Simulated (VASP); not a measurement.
# GaSb (Immm) in VASP: further runs

The runs below take GaSb through single point, with PBE.

All numbers are computed with VASP 6.6.1; they aren't measurements. Logs are shortened: lines on timing, memory, paths and dates and some standing lists are left out, and cuts for length are marked.

## Step 1: The cell of the first run

It takes space group Immm (No. 71, orthorhombic). The conventional cell has a = 3.153 Å, b = 5.096 Å, c = 5.661 Å, α = 90.00°, β = 90.00°, γ = 90.00°. Ga (site symmetry mmm) has 6 Sb at 2.83 to 3.00 Å and 2 Ga at 3.15 Å within 3.7 Å. Sb (site symmetry mmm) has 6 Ga at 2.83 to 3.00 Å and 2 Sb at 3.15 Å within 3.7 Å.

## Step 2: Single point, PBE (22.74 Å³/atom)

The input, INCAR:

```
ALGO     = Normal         # electronic algorithm
EDIFF    = 1E-6           # SCF threshold, eV
ENCUT    = 520            # plane-wave cutoff, eV
GGA      = PE             # functional
ISIF     = 2              # what is computed and relaxed
ISMEAR   = 0              # smearing method
LASPH    = True           # aspherical terms in the spheres
LCHARG   = True           # write CHGCAR
LELF     = True           # ELF
LREAL    = False          # projectors in reciprocal space
LVHAR    = True         
LWAVE    = False          # write WAVECAR
NBANDS   = 16             # bands
NELM     = 60             # most SCF steps
PREC     = Accurate       # precision mode
SIGMA    = 0.15           # smearing width, eV
```

The input, KPOINTS:

```
k-points
0
Gamma
  18 18 18
```

The input, POSCAR:

```
GaSb
1.0
   -1.5767273824      2.5477771584      2.8307382029
    1.5767273824     -2.5477771584      2.8307382029
    1.5767273824      2.5477771584     -2.8307382029
Ga Sb
1 1
Direct
    0.0000000000      0.0000000000      0.0000000000
    0.5000000000      0.5000000000      0.0000000000
```

Potentials or basis: VASP PAW PBE potentials, release 64 (Ga_d, Sb).

Command:

```console
$ cat potpaw_PBE.64/Ga_d/POTCAR potpaw_PBE.64/Sb/POTCAR > POTCAR
$ mpirun -np 1 vasp_std > vasp.out
```

OUTCAR:

```text
EDIFF = 1E-6
   ENCUT = 520
   GGA = PE
   ISIF = 2
   ISMEAR = 0
   LASPH = True
   LREAL = False
   NELM = 60
   PREC = Accurate

 ion  position               nearest neighbor table
   1  0.000  0.000  0.000-   2 2.83   2 2.83   2 3.00   2 3.00   2 3.00   2 3.00
   2  0.500  0.500  0.000-   1 2.83   1 2.83   1 3.00   1 3.00   1 3.00   1 3.00

  LATTYP: Found a body centered orthorhombic cell.
 ALAT       =     3.1534547648
 B/A-ratio  =     1.6158640909
 C/A-ratio  =     1.7953250730

  Lattice vectors:

 A1 = (  -1.5767273824,   2.5477771584,   2.8307382029)
 A2 = (   1.5767273824,  -2.5477771584,   2.8307382029)
 A3 = (   1.5767273824,   2.5477771584,  -2.8307382029)

Analysis of symmetry for initial positions (statically):
=====================================================================
 Subroutine PRICEL returns:
 Original cell was already a primitive cell.

 Routine SETGRP: Setting up the symmetry group for a
 body centered orthorhombic supercell.

 Subroutine GETGRP returns: Found  8 space group operations
 (whereof  8 operations were pure point group operations)
 out of a pool of  8 trial point group operations.

The static configuration has the point symmetry D_2h.

Analysis of symmetry for dynamics (positions and initial velocities):
=====================================================================
 Subroutine PRICEL returns:
 Original cell was already a primitive cell.

 Routine SETGRP: Setting up the symmetry group for a
 body centered orthorhombic supercell.

 Subroutine GETGRP returns: Found  8 space group operations
 (whereof  8 operations were pure point group operations)
 out of a pool of  8 trial point group operations.

The dynamic configuration has the point symmetry D_2h.

 Subroutine INISYM returns: Found  8 space group operations
 (whereof  8 operations are pure point group operations),
 and found     1 'primitive' translations

----------------------------------------------------------------------------------------

                                     Primitive cell

  volume of cell :      45.4860

  direct lattice vectors                    reciprocal lattice vectors
    -1.576727382  2.547777158  2.830738203     0.000000000  0.196249503  0.176632371
     1.576727382 -2.547777158  2.830738203     0.317112524  0.000000000  0.176632371
     1.576727382  2.547777158 -2.830738203     0.317112524  0.196249503  0.000000000

  length of vectors
     4.121931157  4.121931157  4.121931157     0.264031933  0.362986704  0.372926561

  position of ions in fractional coordinates (direct lattice)
     0.000000000  0.000000000  0.000000000
     0.500000000  0.500000000  0.000000000

  ion indices of the primitive-cell ions
   primitive index   ion index
                 1           1
                 2           2

----------------------------------------------------------------------------------------

 KPOINTS: k-points

Automatic generation of k-mesh.
 Grid dimensions read from file:
 generate k-points for:   18   18   18

 Generating k-lattice:

  Cartesian coordinates                     Fractional coordinates (reciprocal lattice)
     0.000000000  0.010902750  0.009812909     0.055555556  0.000000000 -0.000000000
     0.017617362  0.000000000  0.009812909     0.000000000  0.055555556 -0.000000000
     0.017617362  0.010902750  0.000000000     0.000000000  0.000000000  0.055555556

  Length of vectors
     0.014668441  0.020165928  0.020718142

  Shift w.r.t. Gamma in fractional coordinates (k-lattice)
     0.000000000  0.000000000  0.000000000

 Subroutine IBZKPT returns following result:
 ===========================================

 Found    865 irreducible k-points:

 Following reciprocal coordinates:
            Coordinates               Weight
  0.000000  0.000000  0.000000      1.000000
  0.055556 -0.000000  0.000000      4.000000
  0.111111 -0.000000  0.000000      4.000000
  0.166667 -0.000000  0.000000      4.000000
  0.222222 -0.000000  0.000000      4.000000
  0.277778 -0.000000  0.000000      4.000000
[... 16 lines left out ...]
 -0.333333  0.055556 -0.000000      8.000000
 -0.277778  0.055556 -0.000000      8.000000
 [... further k-points ...]
   k-points           NKPTS =    865   k-points in BZ     NKDIM =    865   number of bands    NBANDS=     16
   number of dos      NEDOS =    301   number of ions     NIONS =      2
   total plane-waves  NPLWV =  32768
   dimension x,y,z NGX =    32 NGY =   32 NGZ =   32
   dimension x,y,z NGXF=    64 NGYF=   64 NGZF=   64
   ions per type =               1   1
   NGX,Y,Z   is equivalent  to a cutoff of  12.91, 12.91, 12.91 a.u.
   NGXF,Y,Z  is equivalent  to a cutoff of  25.81, 25.81, 25.81 a.u.
 SYSTEM =  unknown system
   PREC   = accura    normal or accurate (medium, high low for compatibility)
   ISTART =      0    job   : 0-new  1-cont  2-samecut
   ICHARG =      2    charge: 1-file 2-atom 10-const
   ISPIN  =      1    spin polarized calculation?
   LNONCOLLINEAR =      F non collinear calculations
   LSORBIT =      F    spin-orbit coupling
   LASPH  =      T    aspherical Exc in radial PAW
   ENCUT  =  520.0 eV  38.22 Ry    6.18 a.u.   7.66  7.66  7.66*2*pi/ulx,y,z
   NELM   =     60;   NELMIN=  2; NELMDL= -5     # of ELM steps
   EDIFF  = 0.1E-05   stopping-criterion for ELM
   LREAL  =      F    real-space projection
   EDIFFG = 0.1E-04   stopping-criterion for IOM
   NSW    =      0    number of steps for IOM
   IBRION =     -1    ionic relax: 0-MD 1-quasi-New 2-CG
   NFREE  =      0    steps in history (QN), initial steepest desc. (CG)
   ISIF   =      2    stress and relaxation
   ISYM   =      2    0-nonsym 1-usesym 2-fastsym
   POTIM  = 0.5000    time-step for ionic-motion
   TEBEG  =    0.0;   TEEND  =   0.0 temperature during run
   PSTRESS=    0.0 pullay stress
   NELECT =      18.0000    total number of electrons
   NUPDOWN=      -1.0000    fix difference up-down
   EMIN   =  10.00;   EMAX   =-10.00  energy-range for DOS
   EFERMI =   0.00;   METHOD = LEGACY
   ISMEAR =     0;   SIGMA  =   0.15  broadening in eV -4-tet -1-fermi 0-gaus
   EFERMI_NEDOS =   21; number of points for ismear=-14 and -15
   IALGO  =     38    algorithm
   IMIX   =      4    mixing-type and parameters
     AMIX     =   0.40;   BMIX     =  1.00
     AMIX_MAG =   1.60;   BMIX_MAG =  1.00
  volume/ion in A,a.u.               =      22.74       153.48
  Fermi-wavevector in a.u.,A,eV,Ry     =   1.201913  2.271286 19.654911  1.444595
  Thomas-Fermi vector in A             =   2.337709
   LORBIT       =      0    0 simple, 1 ext, 2 COOP (PROOUT), +10 PAW based schemes
   GGA     = PE    functional components
   LHFCALC =     F    Hartree Fock is set to
   AEXX    =    0.0000 exact exchange contribution
   IVDW    =     0    specifies the selected vdW correction
   LEPSILON=     F    determine dielectric tensor
   LRPA    =     F    only Hartree local field effects (RPA)
 non-spin polarized calculation
 Gauss-broadening in eV      SIGMA  =   0.15
  energy-cutoff  :      520.00
  volume of cell :       45.49
 maximum number of plane-waves:      1244
   NGX = 15   NGY = 15   NGZ = 15

 number of electron      18.0000004 magnetization

 Free energy of the ion-electron system (eV)
  ---------------------------------------------------
  ext. energy  EPLUGINS =         0.00000000
  ---------------------------------------------------
  free energy    TOTEN  =        -6.96344692 eV

  energy without entropy =       -6.95458019  energy(sigma->0) =       -6.95901356

 E-fermi :   7.2381     XC(G=0): -10.5137

 val. band max:        7.2371729560   @ k =  -0.1667  -0.3333   0.1667
 cond. band min:       7.2434418234   @ k =  -0.1667   0.1667   0.1111
 fundamental gap:      0.0062688674
 Fermi energy:         7.2381388673

 k-point     1 :       0.0000    0.0000    0.0000
  band No.  band energies     occupation
      1      -7.7582      2.00000
      2      -7.6735      2.00000
      3      -7.6722      2.00000
      4      -7.6612      2.00000
      5      -7.6249      2.00000
      6      -5.1359      2.00000
[... 8 lines left out ...]
     15      16.4992      0.00000
     16      17.2999      0.00000

 k-point     2 :       0.0556   -0.0000    0.0000
  band No.  band energies     occupation
      1      -7.7580      2.00000
      2      -7.6743      2.00000
      3      -7.6718      2.00000
      4      -7.6612      2.00000
      5      -7.6248      2.00000
      6      -5.1065      2.00000
[... 8 lines left out ...]
     15      16.7150      0.00000
     16      17.2656      0.00000

 k-point     3 :       0.1111   -0.0000    0.0000
  band No.  band energies     occupation
      1      -7.7573      2.00000
      2      -7.6765      2.00000
      3      -7.6705      2.00000
      4      -7.6612      2.00000
      5      -7.6245      2.00000
      6      -5.0187      2.00000
[... 8 lines left out ...]
     15      16.6726      0.00000
     16      17.7408      0.00000

 k-point     4 :       0.1667   -0.0000    0.0000
  band No.  band energies     occupation
      1      -7.7565      2.00000
      2      -7.6798      2.00000
      3      -7.6685      2.00000
      4      -7.6612      2.00000
      5      -7.6241      2.00000
      6      -4.8737      2.00000
[... 8 lines left out ...]
     15      16.4279      0.00000
     16      17.9519      0.00000
[... 324 lines left out ...]
 k-point    22 :      -0.3889    0.0556    0.0000
  band No.  band energies     occupation
      1      -7.7497      2.00000
      2      -7.6937      2.00000
      3      -7.6646      2.00000
      4      -7.6598      2.00000
      5      -7.6236      2.00000
      6      -3.9204      2.00000
[... 8 lines left out ...]
     15      16.6003      0.00000
     16      17.3381      0.00000

 k-point    23 :      -0.3333    0.0556   -0.0000
  band No.  band energies     occupation
      1      -7.7503      2.00000
      2      -7.6900      2.00000
      3      -7.6647      2.00000
      4      -7.6616      2.00000
      5      -7.6242      2.00000
      6      -4.2162      2.00000
[... 8 lines left out ...]
     15      16.5423      0.00000
     16      17.4149      0.00000

 k-point    24 :      -0.2778    0.0556   -0.0000
  band No.  band energies     occupation
      1      -7.7511      2.00000
      2      -7.6858      2.00000
      3      -7.6655      2.00000
      4      -7.6630      2.00000
      5      -7.6248      2.00000
      6      -4.4869      2.00000
[... 8 lines left out ...]
     15      16.6872      0.00000
     16      17.5641      0.00000

 [... further k-points ...]

------------------------ aborting loop because EDIFF is reached ----------------------------------------

  FORCE on cell =-STRESS in cart. coord.  units (eV):
  Direction    XX          YY          ZZ          XY          YZ          ZX
  --------------------------------------------------------------------------------------
  -------------------------------------------------------------------------------------
  Total        0.9570980      0.9520486      0.9073536     -0.0000000      0.0000000      0.0000000
  in kB       33.7123685     33.5345097     31.9601925     -0.0000000      0.0000000      0.0000000
  external PRESSURE =      33.0690236 kB  Pullay stress =       0.0000000 kB

 VOLUME and BASIS-vectors are now :
 -----------------------------------------------------------------------------
  energy-cutoff  :      520.00
  volume of cell :       45.49
      direct lattice vectors                 reciprocal lattice vectors
    -1.576727382  2.547777158  2.830738203     0.000000000  0.196249503  0.176632371
     1.576727382 -2.547777158  2.830738203     0.317112524  0.000000000  0.176632371
     1.576727382  2.547777158 -2.830738203     0.317112524  0.196249503  0.000000000

 POSITION                                       TOTAL-FORCE (eV/Angst)
 -----------------------------------------------------------------------------------
      0.00000      0.00000      0.00000        -0.000000      0.000000     -0.000000
      0.00000      0.00000      2.83074         0.000000     -0.000000      0.000000
 -----------------------------------------------------------------------------------
    total drift:                               -0.000000      0.000000     -0.000000

  FREE ENERGIE OF THE ION-ELECTRON SYSTEM (eV)
  ---------------------------------------------------
  free  energy   TOTEN  =        -6.9634469219 eV

  energy  without entropy=       -6.9545801884  energy(sigma->0) =       -6.95901356
```

Wall time 10 min (1 thread of AMD EPYC 7R13, shared host); peak memory 0.72 GiB.

Results:

```
Free energy            : -6.9634 eV
Pressure               : 3.3 GPa
Band gap on the k mesh : zero (bands 9 and 10 overlap by 5.71 eV)
```

Stress tensor (GPa, compression positive):
```
3.37 0.00 0.00
0.00 3.35 0.00
0.00 0.00 3.20
```

Caveat: the cell stands under pressure; spin-orbit coupling is left out, which moves the levels of the heavy elements.

## Step 3: Single point, PBE (22.74 Å³/atom)

The input, INCAR:

```
ALGO = Normal
EDIFF = 1E-7
ENCUT = 520
GGA = PE
ISIF = 2
ISMEAR = 0
LASPH = True
LCHARG = False
LREAL = False
LWAVE = False
NBANDS = 16
NELM = 80
PREC = Accurate
SIGMA = 0.15
```

KPOINTS is that of step 2.

The input, POSCAR:

```
GaSb
1.0
   -1.6339200603      2.5027896035      2.7807542434
    1.6339200603     -2.5027896035      2.7807542434
    1.6339200603      2.5027896035     -2.7807542434
Ga Sb
1 1
Direct
    0.0000000000      0.0000000000      0.0000000000
    0.5000000000      0.5000000000      0.0000000000
```

Potentials or basis: VASP PAW PBE potentials, release 64 (Ga_d, Sb).

Command:

```console
$ cat potpaw_PBE.64/Ga_d/POTCAR potpaw_PBE.64/Sb/POTCAR > POTCAR
$ mpirun -np 1 vasp_std > vasp.out
```

OUTCAR:

```text
EDIFF = 1E-7
   ENCUT = 520
   GGA = PE
   ISIF = 2
   ISMEAR = 0
   LASPH = True
   LREAL = False
   NELM = 80
   PREC = Accurate

 ion  position               nearest neighbor table
   1  0.000  0.000  0.000-   2 2.78   2 2.78   2 2.99   2 2.99   2 2.99   2 2.99
   2  0.500  0.500  0.000-   1 2.78   1 2.78   1 2.99   1 2.99   1 2.99   1 2.99

  LATTYP: Found a body centered orthorhombic cell.
 ALAT       =     3.2678401206
 B/A-ratio  =     1.5317699221
 C/A-ratio  =     1.7018912436

[... 646 lines left out ...]

  FORCE on cell =-STRESS in cart. coord.  units (eV):
  Direction    XX          YY          ZZ          XY          YZ          ZX
  --------------------------------------------------------------------------------------
  -------------------------------------------------------------------------------------
  Total        0.4192161      0.8451361      1.7329863      0.0000000      0.0000000      0.0000000
  in kB       14.7662678     29.7686726     61.0418890      0.0000000      0.0000000      0.0000000
  external PRESSURE =      35.1922765 kB  Pullay stress =       0.0000000 kB

 VOLUME and BASIS-vectors are now :
 -----------------------------------------------------------------------------
  energy-cutoff  :      520.00
  volume of cell :       45.49
      direct lattice vectors                 reciprocal lattice vectors
    -1.633920060  2.502789604  2.780754243     0.000000000  0.199777080  0.179807331
     1.633920060 -2.502789604  2.780754243     0.306012523  0.000000000  0.179807331
     1.633920060  2.502789604 -2.780754243     0.306012523  0.199777080  0.000000000

 POSITION                                       TOTAL-FORCE (eV/Angst)
 -----------------------------------------------------------------------------------
      0.00000      0.00000      0.00000         0.000000      0.000000     -0.000000
      0.00000      0.00000      2.78075        -0.000000     -0.000000      0.000000
 -----------------------------------------------------------------------------------
    total drift:                                0.000000      0.000000      0.000000

  FREE ENERGIE OF THE ION-ELECTRON SYSTEM (eV)
  ---------------------------------------------------
  free  energy   TOTEN  =        -6.9484001004 eV

  energy  without entropy=       -6.9396651527  energy(sigma->0) =       -6.94403263
```

OSZICAR:

```text
N       E                     dE             d eps       ncg     rms          rms(c)
DAV:   1     0.794558043119E+02    0.79456E+02   -0.86401E+03 28344   0.149E+03
DAV:   2    -0.121831985056E+01   -0.80674E+02   -0.77719E+02 32368   0.304E+02
DAV:   3    -0.687817284408E+01   -0.56599E+01   -0.56362E+01 33624   0.617E+01
DAV:   4    -0.696780941288E+01   -0.89637E-01   -0.89615E-01 34168   0.855E+00
DAV:   5    -0.696982767215E+01   -0.20183E-02   -0.20182E-02 35768   0.116E+00    0.256E+00
DAV:   6    -0.695143231570E+01    0.18395E-01   -0.39077E-02 36784   0.338E+00    0.145E+00
DAV:   7    -0.694846010517E+01    0.29722E-02   -0.11798E-02 40344   0.127E+00    0.261E-01
DAV:   8    -0.694838892175E+01    0.71183E-04   -0.15506E-03 36504   0.528E-01    0.381E-02
DAV:   9    -0.694839946838E+01   -0.10547E-04   -0.10291E-04 34312   0.825E-02    0.167E-02
DAV:  10    -0.694840048945E+01   -0.10211E-05   -0.59602E-06 36864   0.189E-02    0.314E-03
DAV:  11    -0.694840035487E+01    0.13459E-06   -0.66545E-07 33376   0.585E-03    0.176E-03
DAV:  12    -0.694840008502E+01    0.26985E-06   -0.58933E-08 23792   0.292E-03    0.364E-04
DAV:  13    -0.694840010039E+01   -0.15367E-07   -0.69183E-09 19584   0.892E-04
   1 F= -.69484001E+01 E0= -.69440326E+01  d E =-.873495E-02
```

Wall time 13 min (1 thread of AMD EPYC 7R13, shared host); peak memory 0.72 GiB.

What came out:

```yaml
Free_energy: -6.9484 eV
Pressure: 3.5 GPa
Band_gap_on_the_k_mesh: zero (bands 9 and 10 overlap by 5.94 eV)
```

Caveat: the cell stands under pressure; spin-orbit coupling is left out, which moves the levels of the heavy elements.

## Step 4: Single point, PBE (22.74 Å³/atom)

The input, INCAR:

```
  PREC = Accurate
  ENCUT = 520
  EDIFF = 1E-6
  ISMEAR = 0
  SIGMA = 0.15
  LREAL = F
  LASPH = T
  NELM = 80
  ALGO = Normal
  ISIF = 2
  LWAVE = F
  LCHARG = T
  GGA = PE
  LELF = T
  LVHAR = T
  NBANDS = 16
```

The input, KPOINTS:

```
regular mesh
0
Gamma
  18 18 18
```

The input, POSCAR:

```
GaSb
1.0
   -1.5215824886      2.5935342877      2.8815772072
    1.5215824886     -2.5935342877      2.8815772072
    1.5215824886      2.5935342877     -2.8815772072
Ga Sb
1 1
Direct
    0.0000000000      0.0000000000      0.0000000000
    0.5000000000      0.5000000000      0.0000000000
```

Command:

```console
$ cat potpaw_PBE.64/Ga_d/POTCAR potpaw_PBE.64/Sb/POTCAR > POTCAR
$ mpirun -np 1 vasp_std > vasp.out
```

Wall time 9.1 min (1 thread of AMD EPYC 7R13, shared host); peak memory 0.72 GiB.

The run converged. Its results:

| Item | Value |
| --- | --- |
| Free energy | -6.9455 eV |
| Pressure | 3.5 GPa |
| Band gap on the k mesh | zero (bands 9 and 10 overlap by 5.37 eV) |

Stress tensor (GPa, compression positive):
```
5.78 0.00 0.00
0.00 3.86 0.00
0.00 0.00 0.89
```

Levels at points of the mesh, in eV from the Fermi level:
| k point | band 7 | band 8 | band 9 | band 10 | band 11 | band 12 |
| --- | --- | --- | --- | --- | --- | --- |
| (0.00, 0.00, 0.00) | -3.12 | -2.52 | -1.72 | 3.23 | 5.68 | 5.81 |
| (0.50, 0.00, 0.00) | -8.44 | -0.41 | 1.20 | 2.31 | 2.82 | 5.15 |
| (0.00, 0.50, 0.00) | -6.34 | -1.97 | -0.48 | -0.34 | 0.97 | 2.85 |
| (0.50, 0.50, 0.00) | -5.43 | -3.03 | -2.45 | -1.79 | 3.12 | 4.21 |
| (0.50, 0.50, 0.50) | -6.06 | -5.49 | -5.16 | 3.47 | 7.27 | 9.72 |

Caveat: the cell stands under pressure; spin-orbit coupling is left out, which moves the levels of the heavy elements.

(Part 1 of 2 ends here.)
